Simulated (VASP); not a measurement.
# SrTi2O4 (P-3m1) in VASP: relaxation of cell and atoms with PBE

Aim: the relaxation of cell and atoms of SrTi2O4 with PBE.

All numbers are computed with VASP 6.6.1; they aren't measurements. Logs are shortened: lines on timing, memory, paths and dates and some standing lists are left out, and cuts for length are marked.

## (1) The cell of the first run

It takes space group P-3m1 (No. 164, trigonal). The conventional cell has a = 2.960 Å, b = 2.960 Å, c = 11.358 Å, α = 90.00°, β = 90.00°, γ = 120.00°. Sr (site symmetry -3m) has 6 O at 2.25 Å and 2 Ti at 2.87 Å and 6 Sr at 2.96 Å within 3.0 Å. Within 3.0 Å of Ti (site symmetry 3m) lie 6 O at 2.17 to 2.21 Å and 1 Sr at 2.87 Å and 6 Ti at 2.96 Å. Within 3.0 Å of O (site symmetry 3m) lie 3 Ti at 2.21 Å and 3 Sr at 2.25 Å and 7 O at 2.75 to 2.96 Å. Within 3.0 Å of O (site symmetry 3m) lie 3 Ti at 2.17 Å and 7 O at 2.75 to 2.96 Å.

The cell was generated, and may not be a known phase.

## (2) Relaxation of cell and atoms, PBE, collinear spin

The input, INCAR:

```
ALGO     = Normal         # electronic algorithm
EDIFF    = 1E-7           # SCF threshold, eV
EDIFFG   = -0.08          # ionic threshold
ENCUT    = 1340           # plane-wave cutoff, eV
GGA      = PE             # functional
GGA_COMPAT= F            
IBRION   = 2              # ionic algorithm
ISIF     = 3              # what is computed and relaxed
ISMEAR   = 0              # smearing method
ISPIN    = 2              # spin polarisation
LASPH    = T              # aspherical terms in the spheres
LCHARG   = F              # write CHGCAR
LMAXMIX  = 4              # l up to which the mixer works
LORBIT   = 11             # projections on sites
LREAL    = F              # projectors in reciprocal space
LWAVE    = F              # write WAVECAR
MAGMOM   = 0 1 1 0 0 0 0  # initial moments
NELM     = 200            # most SCF steps
NELMIN   = 4            
NSW      = 36             # ionic steps
PREC     = Accurate       # precision mode
SIGMA    = 0.15           # smearing width, eV
```

The input, KPOINTS:

```
k-points
0
Gamma
  5 5 1
```

The input, POSCAR:

```
SrTi2O4
1.0
    2.9595843900      0.0000000000      0.0000000000
   -1.4797921900      2.5630752600      0.0000000000
    0.0000000000      0.0000000000     11.3579996300
Sr Ti O
1 2 4
Direct
    0.0000000000      0.0000000000      0.5000000000
    0.0000000000      0.0000000000      0.2469690000
    0.0000000000      0.0000000000      0.7530310000
    0.3333333300      0.6666666700      0.3704940100
    0.6666666700      0.3333333300      0.6295059900
    0.6666666700      0.3333333300      0.8714460100
    0.3333333300      0.6666666700      0.1285539900
```

Potentials or basis: VASP PAW PBE potentials, release 64 (Sr_sv, Ti_sv, O_h).

Started as:

```sh
$ cat potpaw_PBE.64/Sr_sv/POTCAR potpaw_PBE.64/Ti_sv/POTCAR potpaw_PBE.64/O_h/POTCAR > POTCAR
$ mpirun -np 1 vasp_std > vasp.out
```

OUTCAR:

```text
EDIFF = 1E-7
   EDIFFG = -0.08
   ENCUT = 1340
   GGA = PE
   IBRION = 2
   ISIF = 3
   ISMEAR = 0
   ISPIN = 2
   LASPH = T
   LORBIT = 11
   LREAL = F
   NELM = 200
   NELMIN = 4
   NSW = 36
   PREC = Accurate

 ion  position               nearest neighbor table
   1  0.000  0.000  0.500-   4 2.25   5 2.25   4 2.25   5 2.25   5 2.25   4 2.25   2 2.87   3 2.87

   2  0.000  0.000  0.247-   7 2.17   7 2.17   7 2.17   4 2.21   4 2.21   4 2.21   1 2.87
   3  0.000  0.000  0.753-   6 2.17   6 2.17   6 2.17   5 2.21   5 2.21   5 2.21   1 2.87
   4  0.333  0.667  0.370-   2 2.21   2 2.21   2 2.21   1 2.25   1 2.25   1 2.25
   5  0.667  0.333  0.630-   3 2.21   3 2.21   3 2.21   1 2.25   1 2.25   1 2.25
   6  0.667  0.333  0.871-   3 2.17   3 2.17   3 2.17
   7  0.333  0.667  0.129-   2 2.17   2 2.17   2 2.17

  LATTYP: Found a hexagonal cell.
 ALAT       =     2.9595843900
 C/A-ratio  =     3.8377008841

  Lattice vectors:

 A1 = (   2.9595843900,   0.0000000000,   0.0000000000)
 A2 = (  -1.4797921900,   2.5630752600,   0.0000000000)
 A3 = (   0.0000000000,   0.0000000000,  11.3579996300)

Analysis of symmetry for initial positions (statically):
=====================================================================
 Subroutine PRICEL returns:
 Original cell was already a primitive cell.

 Routine SETGRP: Setting up the symmetry group for a
 hexagonal supercell.

 Subroutine GETGRP returns: Found 12 space group operations
 (whereof 12 operations were pure point group operations)
 out of a pool of 24 trial point group operations.

The static configuration has the point symmetry D_3d.

Analysis of symmetry for dynamics (positions and initial velocities):
=====================================================================
 Subroutine PRICEL returns:
 Original cell was already a primitive cell.

 Routine SETGRP: Setting up the symmetry group for a
 hexagonal supercell.

 Subroutine GETGRP returns: Found 12 space group operations
 (whereof 12 operations were pure point group operations)
 out of a pool of 24 trial point group operations.

The dynamic configuration has the point symmetry D_3d.

Analysis of structural, dynamic, and magnetic symmetry:
=====================================================================
 Subroutine PRICEL returns:
 Original cell was already a primitive cell.

 Routine SETGRP: Setting up the symmetry group for a
 hexagonal supercell.

 Subroutine GETGRP returns: Found 12 space group operations
[... 115 lines left out ...]
  Fermi-wavevector in a.u.,A,eV,Ry     =   1.434783  2.711346 28.008979  2.058602
  Thomas-Fermi vector in A             =   2.554153
   LORBIT       =     11    0 simple, 1 ext, 2 COOP (PROOUT), +10 PAW based schemes
   GGA     = PE    functional components
   LHFCALC =     F    Hartree Fock is set to
   AEXX    =    0.0000 exact exchange contribution
   IVDW    =     0    specifies the selected vdW correction
   LEPSILON=     F    determine dielectric tensor
   LRPA    =     F    only Hartree local field effects (RPA)
 conjugate gradient relaxation of ions
 spin polarized calculation
 Gauss-broadening in eV      SIGMA  =   0.15
  energy-cutoff  :     1340.00
  volume of cell :       86.16
 maximum number of plane-waves:      9621
 NGX is ok and might be reduce to    36

--------------------------------------- Ionic step        1  -------------------------------------------

 number of electron      58.0000001 magnetization       1.6941480

 Free energy of the ion-electron system (eV)
  ---------------------------------------------------
  ext. energy  EPLUGINS =         0.00000000
  ---------------------------------------------------
  free energy    TOTEN  =       -50.48507506 eV

  energy without entropy =      -50.46358963  energy(sigma->0) =      -50.47433235

------------------------ aborting loop because EDIFF is reached ----------------------------------------

  FORCE on cell =-STRESS in cart. coord.  units (eV):
  Direction    XX          YY          ZZ          XY          YZ          ZX
  --------------------------------------------------------------------------------------
  -------------------------------------------------------------------------------------
  Total        7.5650512      7.5650511      1.0251550      0.0000000      0.0000000      0.0000000
  in kB      140.6787551    140.6787544     19.0636552      0.0000003      0.0000000      0.0000000
  external PRESSURE =     100.1403882 kB  Pullay stress =       0.0000000 kB
[... 315 lines left out ...]
--------------------------------------- Ionic step        9  -------------------------------------------

 number of electron      57.9999996 magnetization       1.5082765

 Free energy of the ion-electron system (eV)
  ---------------------------------------------------
  ext. energy  EPLUGINS =         0.00000000
  ---------------------------------------------------
  free energy    TOTEN  =       -53.75691720 eV

  energy without entropy =      -53.73898121  energy(sigma->0) =      -53.74794921

 E-fermi :   5.8513     XC(G=0): -10.4835

 val. band max:        5.6606923600   @ k =   0.4000   0.0000   0.0000
 cond. band min:       5.8997481009   @ k =   0.0000   0.0000   0.0000
 fundamental gap:      0.2390557409
 Fermi energy:         5.8513128925

 spin component 1

 k-point     1 :       0.0000    0.0000    0.0000
  band No.  band energies     occupation
      1     -52.5225      1.00000
      2     -52.5225      1.00000
      3     -30.3259      1.00000
      4     -28.7830      1.00000
      5     -28.7797      1.00000
      6     -28.5609      1.00000
[... 179 lines left out ...]
     34       7.7222      0.00000
     35       7.9463      0.00000
 Fermi energy:         5.8513128925

 spin component 2

 k-point     1 :       0.0000    0.0000    0.0000
  band No.  band energies     occupation
      1     -51.9530      1.00000
      2     -51.9530      1.00000
      3     -30.3166      1.00000
      4     -28.3030      1.00000
      5     -28.3002      1.00000
      6     -27.9471      1.00000
[... 213 lines left out ...]
  FREE ENERGIE OF THE ION-ELECTRON SYSTEM (eV)
  ---------------------------------------------------
  free  energy   TOTEN  =       -53.7569172018 eV

  energy  without entropy=      -53.7389812106  energy(sigma->0) =      -53.74794921

 reached required accuracy - stopping structural energy minimisation

 total charge

# of ion       s       p       d       tot
------------------------------------------
    1        2.027   5.796   0.500   8.323
    2        2.179   6.189   1.848  10.216
    3        2.179   6.189   1.848  10.216
    4        1.039   2.311   0.000   3.349
    5        1.039   2.311   0.000   3.349
    6        1.054   2.303   0.000   3.357
    7        1.054   2.303   0.000   3.357
--------------------------------------------------
tot         10.571  27.402   4.195  42.168

 magnetization (x)

# of ion       s       p       d       tot
------------------------------------------
    1        0.003   0.001   0.009   0.013
    2        0.006   0.021   0.556   0.582
    3        0.006   0.021   0.556   0.582
    4        0.000  -0.012   0.000  -0.012
    5        0.000  -0.012   0.000  -0.012
    6       -0.000   0.009   0.000   0.009
    7       -0.000   0.009   0.000   0.009
--------------------------------------------------
tot          0.014   0.037   1.121   1.171
```

Run time: 34 min. Hardware: 1 thread of AMD EPYC 9R45 (Zen 5), shared host; peak memory 0.65 GiB.

Results:

| Property | Result |
| --- | --- |
| Free energy | -53.7569 eV |
| Relaxed volume | 13.27 Å³/atom |
| Relaxed cell | a = 2.997 Å, b = 2.997 Å, c = 11.949 Å, α = 90.00°, β = 90.00°, γ = 120.00° |
| Space group after relaxing (to 0.1 Å) | P-3m1 (No. 164) |
| Energy gained by relaxing | 467.4 meV/atom |
| Ionic steps | 9 |
| Pressure after relaxing | 0.1 GPa |
| Largest force after relaxing | 0.060 eV/Å |
| Net moment | 1.51 μB per cell |
| Site moments | Sr +0.01; Ti +0.58; O -0.01, +0.01 (each value once) μB |
| Valence electrons inside the program's atomic spheres | Sr 8.32; Ti 10.22; O 3.35, 3.36 (each value once) |

Forces in eV/Å, atoms in the order of the input:
```
Sr   0.000  0.000  0.000
Ti   0.000  0.000  0.060
Ti   0.000  0.000 -0.060
O    0.000  0.000  0.004
O    0.000  0.000 -0.004
O    0.000  0.000  0.016
O    0.000  0.000 -0.016
```

Stress tensor (GPa, compression positive):
```
 0.44  0.00  0.00
 0.00  0.44  0.00
 0.00  0.00 -0.64
```

Step by step:
```csv
step,energy change (eV),largest force (eV/Å),pressure (GPa),volume (Å³)
1,0.0000,5.3789,10.01,86.16
2,-3.0148,0.8383,-0.63,96.05
3,-3.0683,0.5282,-0.54,94.82
4,-3.1624,0.6460,-0.36,94.40
5,-3.1890,0.9324,0.14,93.88
6,-3.2382,0.5991,-0.67,93.71
7,-3.2551,0.3373,-1.01,93.59
8,-3.2569,0.2392,-1.11,93.53
9,-3.2718,0.0597,0.08,92.92
```

Final structure:
```
Sr Ti O
1.0
     2.99652    0.00000    0.00000
    -1.49826    2.59506    0.00000
     0.00000    0.00000   11.94946
Sr Ti O
1 2 4
Direct
  0.00000 0.00000 0.50000
  0.00000 0.00000 0.22847
  0.00000 0.00000 0.77153
  0.33333 0.66667 0.34532
  0.66667 0.33333 0.65468
  0.66667 0.33333 0.85371
  0.33333 0.66667 0.14629
```

Caveat: the k points lie up to 0.53 Å⁻¹ apart in the final cell; a moment this small can come from the mesh or the smearing; semilocal functionals often make such compounds metallic where correlation or magnetic order opens a gap, which also shifts bond lengths; the relaxation stopped at a loose force limit of 0.08 eV/Å, so its end isn't a converged minimum.
